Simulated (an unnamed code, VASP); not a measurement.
## One calculation of InSb, two programs

File INCAR:

```
SYSTEM = InSb
  PREC = Accurate
  ENCUT = 520
  EDIFF = 1E-7
  ISMEAR = -1
  SIGMA = 0.02
  LREAL = .FALSE.
  LASPH = .TRUE.
  NELM = 100
  ALGO = Normal
  ISIF = 2
  LWAVE = .FALSE.
  LCHARG = .TRUE.
  LELF = .TRUE.
  LVHAR = .TRUE.
  NBANDS = 16
```

KPOINTS

```
Automatic mesh
0
G
  6 6 6
  0 0 0
```

The input POSCAR:

```
InSb
1.0
    0.0000000000      3.2795130081      3.2795130081
    3.2795130081      0.0000000000      3.2795130081
    3.2795130081      3.2795130081      0.0000000000
In Sb
1 1
Direct
    0.0000000000      0.0000000000      0.0000000000
    0.2500000000      0.2500000000      0.2500000000
```

Input for the unnamed code:

```yaml
crystal:
  lattice:
    - [0.0, 3.2795130081, 3.2795130081]
    - [3.2795130081, 0.0, 3.2795130081]
    - [3.2795130081, 3.2795130081, 0.0]
  atoms:
    - { symbol: In, position: [0.0, 0.0, 0.0] }
    - { symbol: Sb, position: [0.25, 0.25, 0.25] }
kpoints:
  mp_grid: { grid: [6, 6, 6] }
  band_path:
    path:
      - [0.0, 0.0, 0.0]
      - [-0.5, -0.5, 0.0]
      - [-0.375, -0.375, 0.25]
      - [-0.375, 0.0, 0.375]
      - [0.0, 0.0, 0.5]
      - [-0.5, -0.25, 0.25]
    npoints: 1
hamiltonian:
  xc: lda
scf:
  occupations: { method: fermi_dirac, width: 0.02 }
  n_extra_bands: 4
output:
  forces: true
  stress: true
  eigenvalues: true
```

Alike in both runs: task single point; functional LDA; k mesh 6 × 6 × 6; occupations fermi-dirac, width 0.02 eV; no spin polarisation.

|  | VASP | unnamed code |
| --- | --- | --- |
| version | VASP 6.6.1 | unnamed code |
| potentials or method | VASP PAW LDA potentials, release 64 (In_d, Sb) | plane waves, PAW |
| plane-wave cutoff (eV) | 520 | 420 |
| valence electrons in the cell | 18 | 28 |

```tsv
	VASP	unnamed code	unnamed code less VASP
pressure (GPa)	-2.0	-2.0	-0.07
```

LDA's correlation is that of Perdew and Zunger in VASP and of Perdew and Wang (1992) in the unnamed code. VASP's potentials hold 18 valence electrons a cell and the unnamed code's 28, so a difference there can come from the potentials and not from the codes.

Neither program's run includes spin-orbit coupling.

Time and hardware:

- unnamed code: 0.62 s of wall time on 4 threads of an Intel Xeon 6975P-C (Granite Rapids), started by `dft run input.yaml --threads 4 --pin off --max-ram 7372MiB --backend cpu --events-out ev --progress --plain --runs-dir out`.

Each time is that of a single run on a host shared with other jobs, which can slow it. A time includes anything else that the run computed. The unnamed code was a development build.
